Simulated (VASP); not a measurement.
A run of VASP 6.6.1 is set up as follows.

File INCAR:

```
ALGO     = Normal         # electronic algorithm
EDIFF    = 1E-6           # SCF threshold, eV
ENCUT    = 520            # plane-wave cutoff, eV
GGA      = PE             # functional
ISIF     = 2              # what is computed and relaxed
ISMEAR   = 1              # smearing method
LASPH    = T              # aspherical terms in the spheres
LCHARG   = T              # write CHGCAR
LELF     = T              # ELF
LREAL    = F              # projectors in reciprocal space
LVHAR    = T            
LWAVE    = F              # write WAVECAR
NBANDS   = 30             # bands
NELM     = 60             # most SCF steps
PREC     = Accurate       # precision mode
SIGMA    = 0.1            # smearing width, eV
```

KPOINTS

```
k-points
0
Gamma
  4 4 5
```

POSCAR

```
Li3Y
1.0
    6.5819379699     -0.0000000029      0.0000000000
   -3.2909689824      5.7001254895      0.0000000000
    0.0000000000      0.0000000000      5.0033096829
Li Y
6 2
Direct
    0.3033371135      0.1516685567      0.7500000000
    0.8483314433      0.1516685567      0.7500000000
    0.8483314433      0.6966628865      0.7500000000
    0.6966628865      0.8483314433      0.2500000000
    0.1516685567      0.8483314433      0.2500000000
    0.1516685567      0.3033371135      0.2500000000
    0.6666666667      0.3333333333      0.2500000000
    0.3333333333      0.6666666667      0.7500000000
```

Potentials or basis: VASP PAW PBE potentials, release 64 (Li_sv, Y_sv).

Run with:

```sh
$ cat potpaw_PBE.64/Li_sv/POTCAR potpaw_PBE.64/Y_sv/POTCAR > POTCAR
$ mpirun -np 1 vasp_std > vasp.out
```

Task: Estimate the band gap on the k mesh.

Result: Zero (bands 20 and 21 overlap by 0.52 eV).

Forces on the atoms (eV/Å):
```
Li   0.002  0.001  0.000
Li  -0.002  0.001  0.000
Li   0.000 -0.003  0.000
Li  -0.002 -0.001  0.000
Li   0.002 -0.001  0.000
Li   0.000  0.003  0.000
Y    0.000  0.000  0.000
Y    0.000  0.000  0.000
```

The PBE single point behind this (8 atoms in its input) needed 98 s on one MPI rank of Intel Xeon (Emerald Rapids). The host was shared with other jobs, which can slow a run.
